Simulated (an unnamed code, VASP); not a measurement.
Ag: VASP beside the unnamed code

```
Ag
1.0
     0.00000    2.00049    2.00049
     2.00049    0.00000    2.00049
     2.00049    2.00049    0.00000
Ag
1
Cartesian
  0.0000 0.0000 0.0000
```

Alike in both runs: functional LDA; k mesh 23 × 23 × 23; no spin polarisation.

The unnamed code relaxed the structure, and its values are those at the end. VASP's run is a single point on that final structure, the one shown.

```csv
,VASP,unnamed code
version,VASP 6.6.1,unnamed code
potentials or method,"VASP PAW LDA potentials, release 64 (Ag)","plane-wave PAW, scalar-relativistic"
plane-wave cutoff (eV),520,420
occupations,"methfessel-paxton of order 1, width 0.1 eV","cold, width 0.1 eV"
valence electrons in the cell,11,19
```

VASP gave:

```
pressure (GPa) : 0.1
```

Task: What did the unnamed code give for the same quantities?

Result: Pressure (GPa): 0.0.

LDA's correlation is that of Perdew and Zunger in VASP and of Perdew and Wang (1992) in the unnamed code. VASP's potentials hold 11 valence electrons a cell and the unnamed code's 19, so a difference there can come from the potentials and not from the codes.

Cost of the runs:

|  | VASP | unnamed code |
| --- | --- | --- |
| wall time | not given | 5.7 s |
| run on | 1 core | 4 threads |
| processor | AMD EPYC 7R13 (Zen 3) | Arm Neoverse V1 |
| launch command | `mpirun -np 1 vasp_std > vasp.out` | `dft run input.yaml --threads 4 --pin off --max-ram 10240MiB --backend cpu --events-out ev --progress --plain --runs-dir out` |

Each time is that of a single run on a host shared with other jobs, which can slow it. The unnamed code's time covers its whole relaxation, of 5 steps. The unnamed code was a development build. These times show the scale of the cost.
